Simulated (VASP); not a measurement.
Crystal: MoH3.

```xyz
8
Lattice="4.4800 0.0000 0.0000 0.0000 4.4800 0.0000 0.0000 0.0000 4.4800" Properties=species:S:1:pos:R:3 pbc="T T T"
H     1.1200    0.0000    2.2400
H     3.3600    0.0000    2.2400
H     0.0000    2.2400    1.1200
H     0.0000    2.2400    3.3600
H     2.2400    3.3600    0.0000
H     2.2400    1.1200    0.0000
Mo    0.0000    0.0000    0.0000
Mo    2.2400    2.2400    2.2400
```

The cell was generated, and may not be a known phase.

| Property | Result |
| --- | --- |
| Program | VASP 6.6.1 |
| Task | relaxation of cell and atoms |
| Functional | PBE |
| Potentials or basis | VASP PAW PBE potentials, release 64 (H, Mo_sv) |
| Cutoff | 500 eV |
| k mesh | 3 × 3 × 3 |
| Occupations | gaussian, width 0.15 eV |
| Spin | no spin polarisation |

At the start: pressure -33.7 GPa; volume 11.24 Å³/atom.

**Question.** Where does the relaxation end?

**Answer.** Over 5 steps the energy falls by 983.0 meV/atom and the volume is 5.90 Å³/atom (-47.5 %); space group Pm-3n (No. 223, to 0.1 Å) before and after.

Step by step:
```csv
step,energy change (eV),largest force (eV/Å),pressure (GPa),volume (Å³)
1,0.0000,0.0000,-33.74,89.92
2,-5.9348,0.0000,-31.62,62.50
3,-7.7601,0.0000,-10.71,50.07
4,-7.8436,0.0000,5.52,45.90
5,-7.8640,0.0000,-0.39,47.21
```

Final structure:
```
CELL_PARAMETERS angstrom
3.61415 0.00000 0.00000
0.00000 3.61415 0.00000
0.00000 0.00000 3.61415
ATOMIC_POSITIONS crystal
H 0.25000 0.00000 0.50000
H 0.75000 0.00000 0.50000
H 0.00000 0.50000 0.25000
H 0.00000 0.50000 0.75000
H 0.50000 0.75000 0.00000
H 0.50000 0.25000 0.00000
Mo 0.00000 0.00000 0.00000
Mo 0.50000 0.50000 0.50000
```

Caveat: the k points lie up to 0.58 Å⁻¹ apart in the final cell, too coarse for converged energies and pressures of a metal; the volume moved by over 15 % at a fixed basis, so the end points are rough.

The PBE cell relaxation behind this (8 atoms in its input) took 40 s of wall time on one MPI rank of Intel Xeon 8481C. Command: `mpirun -np 1 vasp_std > vasp.out`. The host was shared, so the time is rough.
